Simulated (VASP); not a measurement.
# B2As2H in VASP: single point with PBE

Aim: the single point of B2As2H with PBE.

Program: VASP 6.6.1. These are calculated values, not measurements. Logs are shortened: lines on timing, memory, paths and dates and some standing lists are left out, and cuts for length are marked.

### 1 The cell of the first run

The cell holds a wire or tube with vacuum around it, 20 atoms: a = 23.500 Å, b = 9.300 Å, c = 5.876 Å, α = 90.00°, β = 90.00°, γ = 90.00°.

### 2 Single point, PBE

INCAR reads:

```
ALGO = Normal
EDIFF = 1E-6
ENCUT = 520
GGA = PE
ISIF = 2
ISMEAR = 0
LASPH = True
LCHARG = False
LREAL = Auto
LWAVE = False
NBANDS = 50
NELM = 100
PREC = Accurate
SIGMA = 0.05
```

KPOINTS reads:

```
k-points
0
Gamma
  1 1 6
```

POSCAR reads:

```
B2As2H
1.0
   23.5000000000      0.0000000000      0.0000000000
    0.0000000000      9.3000000000      0.0000000000
    0.0000000000      0.0000000000      5.8763836339
B As H
8 8 4
Direct
    0.7524173396      0.5000000000      0.3327323438
    0.6081565137      0.5000000000      0.3350731934
    0.6796147418      0.5000000000      0.8365488620
    0.4641462569      0.5000000000      0.3359562635
    0.5358537431      0.5000000000      0.8359562635
    0.3203852582      0.5000000000      0.3365488620
    0.3918434863      0.5000000000      0.8350731934
    0.2475826604      0.5000000000      0.8327323438
    0.6802191533      0.5000000000      0.1702846407
    0.7488952456      0.5000000000      0.6575618678
    0.5359968395      0.5000000000      0.1688475959
    0.6078620313      0.5000000000      0.6683739253
    0.3921379687      0.5000000000      0.1683739253
    0.4640031605      0.5000000000      0.6688475959
    0.2511047544      0.5000000000      0.1575618678
    0.3197808467      0.5000000000      0.6702846407
    0.7969821414      0.5000000000      0.2352267000
    0.2030178586      0.5000000000      0.7352267000
    0.8039302970      0.5000000000      0.7875442030
    0.1960697030      0.5000000000      0.2875442030
```

Potentials or basis: VASP PAW PBE potentials, release 64 (B, As, H).

Launch:

```
> cat potpaw_PBE.64/B/POTCAR potpaw_PBE.64/As/POTCAR potpaw_PBE.64/H/POTCAR > POTCAR
> mpirun -np 1 vasp_std > vasp.out
```

OUTCAR:

```text
EDIFF = 1E-6
   ENCUT = 520
   GGA = PE
   ISIF = 2
   ISMEAR = 0
   LASPH = True
   LREAL = Auto
   NELM = 100
   PREC = Accurate

 ion  position               nearest neighbor table
   1  0.752  0.500  0.333-  17 1.19  10 1.91   9 1.95
   2  0.608  0.500  0.335-   9 1.95  11 1.96  12 1.96
   3  0.680  0.500  0.837-  10 1.94  12 1.95   9 1.96
   4  0.464  0.500  0.336-  11 1.95  14 1.96  13 1.96
   5  0.536  0.500  0.836-  14 1.95  11 1.96  12 1.96
   6  0.320  0.500  0.337-  15 1.94  13 1.95  16 1.96
[... 8 lines left out ...]
  15  0.251  0.500  0.158-  20 1.50   8 1.91   6 1.94
  16  0.320  0.500  0.670-   8 1.95   7 1.95   6 1.96
  17  0.797  0.500  0.235-   1 1.19
  18  0.203  0.500  0.735-   8 1.19
  19  0.804  0.500  0.788-  10 1.50
  20  0.196  0.500  0.288-  15 1.50

  LATTYP: Found a simple orthorhombic cell.
 ALAT       =     5.8763836339
 B/A-ratio  =     1.5826060005
 C/A-ratio  =     3.9990581732

  Lattice vectors:

 A1 = (   0.0000000000,   0.0000000000,  -5.8763836339)
 A2 = (   0.0000000000,   9.3000000000,   0.0000000000)
 A3 = (  23.5000000000,   0.0000000000,   0.0000000000)

Analysis of symmetry for initial positions (statically):
=====================================================================
 Subroutine PRICEL returns:
 Original cell was already a primitive cell.

 Routine SETGRP: Setting up the symmetry group for a
 simple orthorhombic supercell.

 Subroutine GETGRP returns: Found  4 space group operations
 (whereof  2 operations were pure point group operations)
 out of a pool of  8 trial point group operations.

The static configuration has the point symmetry C_1h.
 The point group associated with its full space group is C_2v.

Analysis of symmetry for dynamics (positions and initial velocities):
=====================================================================
 Subroutine PRICEL returns:
 Original cell was already a primitive cell.

 Routine SETGRP: Setting up the symmetry group for a
 simple orthorhombic supercell.

 Subroutine GETGRP returns: Found  4 space group operations
 (whereof  2 operations were pure point group operations)
 out of a pool of  8 trial point group operations.

The dynamic configuration has the point symmetry C_1h.
 The point group associated with its full space group is C_2v.

 Subroutine INISYM returns: Found  4 space group operations
[... 109 lines left out ...]
   LASPH  =      T    aspherical Exc in radial PAW
   ENCUT  =  520.0 eV  38.22 Ry    6.18 a.u.  43.69 17.29 10.93*2*pi/ulx,y,z
   NELM   =    100;   NELMIN=  2; NELMDL= -5     # of ELM steps
   EDIFF  = 0.1E-05   stopping-criterion for ELM
   LREAL  =      T    real-space projection
   EDIFFG = 0.1E-04   stopping-criterion for IOM
   NSW    =      0    number of steps for IOM
[... 5 lines left out ...]
   TEBEG  =    0.0;   TEEND  =   0.0 temperature during run
   PSTRESS=    0.0 pullay stress
   NELECT =      68.0000    total number of electrons
   NUPDOWN=      -1.0000    fix difference up-down
   EMIN   =  10.00;   EMAX   =-10.00  energy-range for DOS
   EFERMI =   0.00;   METHOD = LEGACY
   ISMEAR =     0;   SIGMA  =   0.05  broadening in eV -4-tet -1-fermi 0-gaus
   EFERMI_NEDOS =   21; number of points for ismear=-14 and -15
   IALGO  =     38    algorithm
   IMIX   =      4    mixing-type and parameters
     AMIX     =   0.40;   BMIX     =  1.00
     AMIX_MAG =   1.60;   BMIX_MAG =  1.00
  volume/ion in A,a.u.               =      64.21       433.34
  Fermi-wavevector in a.u.,A,eV,Ry     =   0.614739  1.161688  5.141698  0.377904
  Thomas-Fermi vector in A             =   1.671858
   LORBIT       =      0    0 simple, 1 ext, 2 COOP (PROOUT), +10 PAW based schemes
   GGA     = PE    functional components
   LHFCALC =     F    Hartree Fock is set to
   AEXX    =    0.0000 exact exchange contribution
   IVDW    =     0    specifies the selected vdW correction
   LEPSILON=     F    determine dielectric tensor
   LRPA    =     F    only Hartree local field effects (RPA)
 non-spin polarized calculation
 Gauss-broadening in eV      SIGMA  =   0.05
  energy-cutoff  :      520.00
  volume of cell :     1284.28
 maximum number of plane-waves:     34634
 NGX is ok and might be reduce to   180

 number of electron      67.9999996 magnetization

 Free energy of the ion-electron system (eV)
  ---------------------------------------------------
  ext. energy  EPLUGINS =         0.00000000
  ---------------------------------------------------
  free energy    TOTEN  =       -97.91232314 eV

  energy without entropy =      -97.91232314  energy(sigma->0) =      -97.91232314

 E-fermi :  -2.6242     XC(G=0):  -3.0639

 val. band max:       -2.8829069508   @ k =   0.0000   0.0000   0.0000
 cond. band min:      -2.0320767801   @ k =   0.0000   0.0000   0.0000
 fundamental gap:      0.8508301707
 Fermi energy:        -2.6242242380

 k-point     1 :       0.0000    0.0000    0.0000
  band No.  band energies     occupation
      1     -16.5223      2.00000
      2     -16.1840      2.00000
      3     -15.6241      2.00000
      4     -14.9175      2.00000
      5     -14.2368      2.00000
      6     -14.1742      2.00000
[... 185 lines left out ...]
     45       0.8671      0.00000
     46       0.8671      0.00000
 [bands above 46 left out]

------------------------ aborting loop because EDIFF is reached ----------------------------------------

  FORCE on cell =-STRESS in cart. coord.  units (eV):
  Direction    XX          YY          ZZ          XY          YZ          ZX
  --------------------------------------------------------------------------------------
  -------------------------------------------------------------------------------------
  Total        1.4688318      0.0018187      1.4890311      0.0000000      0.0000000      0.0000000
  in kB        1.8324059      0.0022689      1.8576051      0.0000000      0.0000000      0.0000000
  external PRESSURE =       1.2307600 kB  Pullay stress =       0.0000000 kB

 VOLUME and BASIS-vectors are now :
 -----------------------------------------------------------------------------
  energy-cutoff  :      520.00
  volume of cell :     1284.28
      direct lattice vectors                 reciprocal lattice vectors
    23.500000000  0.000000000  0.000000000     0.042553191  0.000000000  0.000000000
     0.000000000  9.300000000  0.000000000     0.000000000  0.107526882  0.000000000
     0.000000000  0.000000000  5.876383634     0.000000000  0.000000000  0.170172688

 POSITION                                       TOTAL-FORCE (eV/Angst)
 -----------------------------------------------------------------------------------
     17.68181      4.65000      1.95526         0.076121      0.000000     -0.052406
     14.29168      4.65000      1.96902         0.000786      0.000000      0.002645
     15.97095      4.65000      4.91588        -0.004502      0.000000      0.000394
     10.90744      4.65000      1.97421         0.002027      0.000000     -0.000666
     12.59256      4.65000      4.91240        -0.002027      0.000000     -0.000666
      7.52905      4.65000      1.97769         0.004502      0.000000      0.000394
[... 12 lines left out ...]
     18.89236      4.65000      4.62791         0.079364      0.000000      0.043697
      4.60764      4.65000      1.68972        -0.079364      0.000000      0.043697
 -----------------------------------------------------------------------------------
    total drift:                                0.000000     -0.000000      0.077393

  FREE ENERGIE OF THE ION-ELECTRON SYSTEM (eV)
  ---------------------------------------------------
  free  energy   TOTEN  =       -97.9123231360 eV

  energy  without entropy=      -97.9123231360  energy(sigma->0) =      -97.91232314
```

OSZICAR:

```text
N       E                     dE             d eps       ncg     rms          rms(c)
DAV:   1     0.464060458120E+03    0.46406E+03   -0.20383E+04   400   0.942E+02
DAV:   2    -0.232549879645E+02   -0.48732E+03   -0.46756E+03   600   0.181E+02
DAV:   3    -0.102275983663E+03   -0.79021E+02   -0.78588E+02   496   0.800E+01
[... 16 lines left out ...]
DAV:  20    -0.979123049895E+02   -0.27165E-04   -0.90693E-07   400   0.291E-03    0.142E-03
DAV:  21    -0.979123192667E+02   -0.14277E-04   -0.97064E-07   336   0.262E-03    0.403E-04
DAV:  22    -0.979123218313E+02   -0.25647E-05   -0.18021E-07   360   0.116E-03    0.302E-04
DAV:  23    -0.979123229240E+02   -0.10927E-05   -0.13629E-07   336   0.102E-03    0.331E-04
DAV:  24    -0.979123231360E+02   -0.21193E-06   -0.21715E-08   368   0.432E-04
   1 F= -.97912323E+02 E0= -.97912323E+02  d E =-.111587E-13
```

Wall time 8.1 min (1 thread of Intel Xeon Platinum 8488C (Sapphire Rapids), shared host); peak memory 1.1 GiB.

What came out:

```
Free energy            : -97.9123 eV
Largest force          : 0.092 eV/Å
Band gap on the k mesh : 0.85 eV
```

Forces on the atoms (eV/Å):
```
B    0.076  0.000 -0.052
B    0.001  0.000  0.003
B   -0.005  0.000  0.000
B    0.002  0.000 -0.001
B   -0.002  0.000 -0.001
B    0.005  0.000  0.000
B   -0.001  0.000  0.003
B   -0.076  0.000 -0.052
As   0.000  0.000  0.007
As  -0.036  0.000 -0.015
As   0.004  0.000  0.009
As  -0.008  0.000  0.001
As   0.008  0.000  0.001
As  -0.004  0.000  0.009
As   0.036  0.000 -0.015
As   0.000  0.000  0.007
H   -0.013  0.000  0.004
H    0.013  0.000  0.004
H    0.079  0.000  0.044
H   -0.079  0.000  0.044
```
